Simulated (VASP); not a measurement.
# Al3Ni (P-6m2) in VASP: single point with PBE

Aim: the single point of Al3Ni with PBE.

Program: VASP 6.6.1. These are calculated values, not measurements. Logs are shortened: lines on timing, memory, paths and dates and some standing lists are left out, and cuts for length are marked.

**1. The cell of the first run**

It takes space group P-6m2 (No. 187, hexagonal). Conventional cell: a = 2.703 Å, b = 2.703 Å, c = 8.994 Å, α = 90.00°, β = 90.00°, γ = 120.00°. Within 3.6 Å of Al (site symmetry -6m2) lie 12 Al at 2.70 to 2.74 Å. Within 3.6 Å of Al (site symmetry 3m) lie 9 Al at 2.70 to 2.74 Å and 3 Ni at 2.74 Å. Ni (site symmetry -6m2) has 6 Ni at 2.70 Å and 6 Al at 2.74 Å within 3.6 Å.

**2. Single point, PBE, collinear spin, ferromagnetic start**

File INCAR:

```
SYSTEM = Al3Ni
PREC     = Accurate       ! precision mode
ENCUT    = 520            ! plane-wave cutoff, eV
EDIFF    = 1E-7           ! SCF threshold, eV
ISMEAR   = 0              ! smearing method
SIGMA    = 0.1            ! smearing width, eV
LREAL    = .False.        ! projectors in reciprocal space
LASPH    = .True.         ! aspherical terms in the spheres
NELM     = 150            ! most SCF steps
ALGO     = Fast           ! electronic algorithm
ISIF     = 2              ! what is computed and relaxed
LWAVE    = .False.        ! write WAVECAR
LCHARG   = .False.        ! write CHGCAR
ISPIN    = 2              ! spin polarisation
MAGMOM   = 0 0 0 2        ! initial moments
LORBIT   = 11             ! projections on sites
LMAXMIX  = 4              ! l up to which the mixer works
GGA      = PE             ! functional
NBANDS   = 22             ! bands
```

File KPOINTS:

```
regular mesh
0
Gamma
  6 6 2
  0 0 0
```

File POSCAR:

```
Al3Ni
1.0
    2.7030091300      0.0000000000      0.0000000000
   -1.3515045700      2.3408745700      0.0000000000
    0.0000000000      0.0000000000      8.9940636900
Al Ni
3 1
Direct
    0.3333333300      0.6666666700      0.0000000000
    0.6666666700      0.3333333300      0.2500000000
    0.6666666700      0.3333333300      0.7500000000
    0.3333333300      0.6666666700      0.5000000000
```

Potentials or basis: VASP PAW PBE potentials, release 64 (Al, Ni).

On the command line:

```sh
cat potpaw_PBE.64/Al/POTCAR potpaw_PBE.64/Ni/POTCAR > POTCAR
mpirun -np 1 vasp_std > vasp.out
```

OUTCAR:

```text
SYSTEM = Al3Ni
   PREC = Accurate
   ENCUT = 520
   EDIFF = 1E-7
   ISMEAR = 0
   LREAL = .False.
   LASPH = .True.
   NELM = 150
   ISIF = 2
   ISPIN = 2
   LORBIT = 11
   GGA = PE

 ion  position               nearest neighbor table
   1  0.333  0.667  0.000-   2 2.74   3 2.74   2 2.74   3 2.74   2 2.74   3 2.74
   2  0.667  0.333  0.250-   1 2.74   4 2.74   1 2.74   4 2.74   1 2.74   4 2.74
   3  0.667  0.333  0.750-   1 2.74   4 2.74   1 2.74   4 2.74   1 2.74   4 2.74
   4  0.333  0.667  0.500-   2 2.74   3 2.74   2 2.74   3 2.74   2 2.74   3 2.74

  LATTYP: Found a hexagonal cell.
 ALAT       =     2.7030091300
 C/A-ratio  =     3.3274263080

  Lattice vectors:

 A1 = (   2.7030091300,   0.0000000000,   0.0000000000)
 A2 = (  -1.3515045700,   2.3408745700,   0.0000000000)
 A3 = (   0.0000000000,   0.0000000000,   8.9940636900)

Analysis of symmetry for initial positions (statically):
=====================================================================
 Subroutine PRICEL returns:
 Original cell was already a primitive cell.

 Routine SETGRP: Setting up the symmetry group for a
 hexagonal supercell.

 Subroutine GETGRP returns: Found 12 space group operations
 (whereof 12 operations were pure point group operations)
 out of a pool of 24 trial point group operations.

The static configuration has the point symmetry D_3h.

Analysis of symmetry for dynamics (positions and initial velocities):
=====================================================================
 Subroutine PRICEL returns:
 Original cell was already a primitive cell.

 Routine SETGRP: Setting up the symmetry group for a
 hexagonal supercell.

 Subroutine GETGRP returns: Found 12 space group operations
 (whereof 12 operations were pure point group operations)
 out of a pool of 24 trial point group operations.

The dynamic configuration has the point symmetry D_3h.

Analysis of structural, dynamic, and magnetic symmetry:
=====================================================================
 Subroutine PRICEL returns:
 Original cell was already a primitive cell.

 Routine SETGRP: Setting up the symmetry group for a
 hexagonal supercell.

 Subroutine GETGRP returns: Found 12 space group operations
 (whereof 12 operations were pure point group operations)
 out of a pool of 24 trial point group operations.

The overall configuration has the point symmetry D_3h.

 Subroutine INISYM returns: Found 12 space group operations
 (whereof 12 operations are pure point group operations),
 and found     1 'primitive' translations

----------------------------------------------------------------------------------------

                                     Primitive cell

  volume of cell :      56.9091

  direct lattice vectors                    reciprocal lattice vectors
     2.703009130  0.000000000  0.000000000     0.369958055  0.213595384  0.000000000
    -1.351504570  2.340874570  0.000000000     0.000000000  0.427190766  0.000000000
     0.000000000  0.000000000  8.994063690     0.000000000  0.000000000  0.111184447

  length of vectors
     2.703009130  2.703009130  8.994063690     0.427190766  0.427190766  0.111184447

  position of ions in fractional coordinates (direct lattice)
     0.333333330  0.666666670  0.000000000
     0.666666670  0.333333330  0.250000000
     0.666666670  0.333333330  0.750000000
     0.333333330  0.666666670  0.500000000

  ion indices of the primitive-cell ions
   primitive index   ion index
                 1           1
                 2           2
                 3           3
                 4           4

----------------------------------------------------------------------------------------

 KPOINTS: regular mesh

Automatic generation of k-mesh.
 Grid dimensions read from file:
 generate k-points for:    6    6    2

 Generating k-lattice:

  Cartesian coordinates                     Fractional coordinates (reciprocal lattice)
     0.061659676  0.035599231  0.000000000     0.166666667  0.000000000  0.000000000
     0.000000000  0.071198461  0.000000000     0.000000000  0.166666667  0.000000000
     0.000000000  0.000000000  0.055592224     0.000000000  0.000000000  0.500000000

  Length of vectors
     0.071198461  0.071198461  0.055592224

  Shift w.r.t. Gamma in fractional coordinates (k-lattice)
     0.000000000  0.000000000  0.000000000

 Subroutine IBZKPT returns following result:
 ===========================================

 Found     14 irreducible k-points:

 Following reciprocal coordinates:
            Coordinates               Weight
  0.000000  0.000000  0.000000      1.000000
  0.166667 -0.000000  0.000000      6.000000
  0.333333  0.000000  0.000000      6.000000
  0.500000  0.000000  0.000000      3.000000
  0.166667  0.166667  0.000000      6.000000
  0.333333  0.166667  0.000000     12.000000
  0.333333  0.333333  0.000000      2.000000
  0.000000  0.000000  0.500000      1.000000
  0.166667 -0.000000  0.500000      6.000000
  0.333333  0.000000  0.500000      6.000000
  0.500000  0.000000  0.500000      3.000000
  0.166667  0.166667  0.500000      6.000000
  0.333333  0.166667  0.500000     12.000000
  0.333333  0.333333  0.500000      2.000000
   k-points           NKPTS =     14   k-points in BZ     NKDIM =     14   number of bands    NBANDS=     22
   number of dos      NEDOS =    301   number of ions     NIONS =      4
   total plane-waves  NPLWV =  28000
   dimension x,y,z NGX =    20 NGY =   20 NGZ =   70
   dimension x,y,z NGXF=    40 NGYF=   40 NGZF=  140
   ions per type =               3   1
   NGX,Y,Z   is equivalent  to a cutoff of  12.30, 12.30, 12.94 a.u.
   NGXF,Y,Z  is equivalent  to a cutoff of  24.60, 24.60, 25.88 a.u.
 SYSTEM =  Al3Ni
   PREC   = accura    normal or accurate (medium, high low for compatibility)
   ISTART =      0    job   : 0-new  1-cont  2-samecut
   ICHARG =      2    charge: 1-file 2-atom 10-const
   ISPIN  =      2    spin polarized calculation?
   LNONCOLLINEAR =      F non collinear calculations
   LSORBIT =      F    spin-orbit coupling
   LASPH  =      T    aspherical Exc in radial PAW
   ENCUT  =  520.0 eV  38.22 Ry    6.18 a.u.   5.03  5.03 16.72*2*pi/ulx,y,z
   NELM   =    150;   NELMIN=  2; NELMDL= -5     # of ELM steps
   EDIFF  = 0.1E-06   stopping-criterion for ELM
   LREAL  =      F    real-space projection
   EDIFFG = 0.1E-05   stopping-criterion for IOM
   NSW    =      0    number of steps for IOM
   IBRION =     -1    ionic relax: 0-MD 1-quasi-New 2-CG
   NFREE  =      0    steps in history (QN), initial steepest desc. (CG)
   ISIF   =      2    stress and relaxation
   ISYM   =      2    0-nonsym 1-usesym 2-fastsym
   POTIM  = 0.5000    time-step for ionic-motion
   TEBEG  =    0.0;   TEEND  =   0.0 temperature during run
   PSTRESS=    0.0 pullay stress
   NELECT =      19.0000    total number of electrons
   NUPDOWN=      -1.0000    fix difference up-down
   EMIN   =  10.00;   EMAX   =-10.00  energy-range for DOS
   EFERMI =   0.00;   METHOD = LEGACY
   ISMEAR =     0;   SIGMA  =   0.10  broadening in eV -4-tet -1-fermi 0-gaus
   EFERMI_NEDOS =   21; number of points for ismear=-14 and -15
   IALGO  =     68    algorithm
   IMIX   =      4    mixing-type and parameters
     AMIX     =   0.40;   BMIX     =  1.00
     AMIX_MAG =   1.60;   BMIX_MAG =  1.00
  volume/ion in A,a.u.               =      14.23        96.01
  Fermi-wavevector in a.u.,A,eV,Ry     =   1.135705  2.146171 17.549142  1.289826
  Thomas-Fermi vector in A             =   2.272410
   LORBIT       =     11    0 simple, 1 ext, 2 COOP (PROOUT), +10 PAW based schemes
   GGA     = PE    functional components
   LHFCALC =     F    Hartree Fock is set to
   AEXX    =    0.0000 exact exchange contribution
   IVDW    =     0    specifies the selected vdW correction
   LEPSILON=     F    determine dielectric tensor
   LRPA    =     F    only Hartree local field effects (RPA)
 spin polarized calculation
 RMM-DIIS sequential band-by-band and
 Gauss-broadening in eV      SIGMA  =   0.10
  energy-cutoff  :      520.00
  volume of cell :       56.91
 maximum number of plane-waves:      1560
 NGX is ok and might be reduce to    20
   NGX =  9   NGY =  9   NGZ = 33

 number of electron      19.0000013 magnetization       0.4287679

 Free energy of the ion-electron system (eV)
  ---------------------------------------------------
  ext. energy  EPLUGINS =         0.00000000
  ---------------------------------------------------
  free energy    TOTEN  =       -16.80201873 eV

  energy without entropy =      -16.78125883  energy(sigma->0) =      -16.79163878

 E-fermi :   8.5672     XC(G=0): -10.9954

 val. band max:        8.5526854534   @ k =   0.1667   0.1667   0.0000
 cond. band min:       8.5873845897   @ k =   0.3333   0.1667   0.0000
 fundamental gap:      0.0346991363
 Fermi energy:         8.5671736160

 spin component 1

 k-point     1 :       0.0000    0.0000    0.0000
  band No.  band energies     occupation
      1      -2.9712      1.00000
      2      -1.1726      1.00000
      3       0.3510      1.00000
      4       4.6471      1.00000
      5       4.7844      1.00000
      6       7.0275      1.00000
[... 325 lines left out ...]
     20      18.2854      0.00000
     21      18.5741      0.00000
 Fermi energy:         8.5671736160

 spin component 2

 k-point     1 :       0.0000    0.0000    0.0000
  band No.  band energies     occupation
      1      -2.9132      1.00000
      2      -1.0898      1.00000
      3       0.3690      1.00000
      4       4.6794      1.00000
      5       4.8803      1.00000
      6       7.4138      1.00000
[... 325 lines left out ...]
     20      18.3285      0.00000
     21      18.6379      0.00000
 [bands above 21 left out]

------------------------ aborting loop because EDIFF is reached ----------------------------------------

  FORCE on cell =-STRESS in cart. coord.  units (eV):
  Direction    XX          YY          ZZ          XY          YZ          ZX
  --------------------------------------------------------------------------------------
  -------------------------------------------------------------------------------------
  Total        1.7847173      1.7847173     -1.2237531     -0.0000000      0.0000000     -0.0000000
  in kB       50.2456422     50.2456420    -34.4526613     -0.0000001      0.0000000     -0.0000000
  external PRESSURE =      22.0128743 kB  Pullay stress =       0.0000000 kB

 VOLUME and BASIS-vectors are now :
 -----------------------------------------------------------------------------
  energy-cutoff  :      520.00
  volume of cell :       56.91
      direct lattice vectors                 reciprocal lattice vectors
     2.703009130  0.000000000  0.000000000     0.369958055  0.213595384  0.000000000
    -1.351504570  2.340874570  0.000000000     0.000000000  0.427190766  0.000000000
     0.000000000  0.000000000  8.994063690     0.000000000  0.000000000  0.111184447

 POSITION                                       TOTAL-FORCE (eV/Angst)
 -----------------------------------------------------------------------------------
     -0.00000      1.56058      0.00000        -0.000000      0.000000      0.000000
      1.35150      0.78029      2.24852         0.000000     -0.000000      1.692260
      1.35150      0.78029      6.74555         0.000000     -0.000000     -1.692260
     -0.00000      1.56058      4.49703         0.000000      0.000000      0.000000
 -----------------------------------------------------------------------------------
    total drift:                                0.000001     -0.000000      0.000000

  FREE ENERGIE OF THE ION-ELECTRON SYSTEM (eV)
  ---------------------------------------------------
  free  energy   TOTEN  =       -16.8020187321 eV

  energy  without entropy=      -16.7812588316  energy(sigma->0) =      -16.79163878

 total charge

# of ion       s       p       d       tot
------------------------------------------
    1        0.435   0.392   0.000   0.826
    2        0.416   0.380   0.000   0.796
    3        0.416   0.380   0.000   0.796
    4        0.410   0.355   8.340   9.105
--------------------------------------------------
tot          1.676   1.508   8.340  11.524

 magnetization (x)

# of ion       s       p       d       tot
------------------------------------------
    1       -0.000   0.003   0.000   0.003
    2        0.008   0.010   0.000   0.018
    3        0.008   0.010   0.000   0.018
    4       -0.000  -0.002   0.300   0.298
--------------------------------------------------
tot          0.015   0.021   0.300   0.336
```

Wall time 2.2 min (1 thread of Intel Xeon 8259CL, shared host); peak memory 0.2 GiB.

What came out:

```
Free energy                                           : -16.8020 eV
Pressure                                              : 2.2 GPa
Largest force                                         : 1.692 eV/Å
Net moment                                            : 0.43 μB per cell
Site moments                                          : Al +0.00, +0.02; Ni +0.30 μB
Valence electrons inside the program's atomic spheres : Al 0.83, 0.80; Ni 9.11
```

Forces on the atoms (eV/Å):
```
Al   0.000  0.000  0.000
Al   0.000  0.000  1.692
Al   0.000  0.000 -1.692
Ni   0.000  0.000  0.000
```

Stress tensor (GPa, compression positive):
```
 5.02  0.00  0.00
 0.00  5.02  0.00
 0.00  0.00 -3.45
```

Levels at points of the mesh, in eV from the Fermi level:
Spin up:
```csv
k point,band 7,band 8,band 9,band 10,band 11,band 12,band 13,band 14
"(0.00, 0.00, 0.00)",-1.54,-1.26,-0.77,-0.77,4.98,6.12,12.62,12.62
"(0.50, 0.00, 0.00)",-1.72,-1.45,-1.04,-0.38,0.74,2.30,3.23,3.89
"(0.00, 0.00, 0.50)",-1.54,-0.77,-0.77,0.29,1.73,9.96,11.63,12.61
"(0.50, 0.00, 0.50)",-1.06,-1.04,-0.49,-0.38,0.27,1.02,2.32,6.17
```
Spin down:
```tsv
k point	band 5	band 6	band 7	band 8	band 9	band 10	band 11	band 12	band 13	band 14
(0.00, 0.00, 0.00)	-3.69	-1.15	-1.15	-1.04	-0.55	-0.55	5.02	6.21	12.66	12.66
(0.50, 0.00, 0.00)	-2.88	-1.74	-1.67	-1.31	-0.83	0.05	0.96	2.33	3.29	3.98
(0.00, 0.00, 0.50)	-2.39	-1.15	-1.15	-0.55	-0.55	0.33	1.87	10.01	11.70	12.66
(0.50, 0.00, 0.50)	-2.82	-2.38	-0.83	-0.82	-0.46	0.05	0.31	1.14	2.48	6.21
```

Caveat: the k points lie up to 0.45 Å⁻¹ apart; forces of over 1 eV/Å act on the atoms, so gaps and moduli don't describe the material at rest.
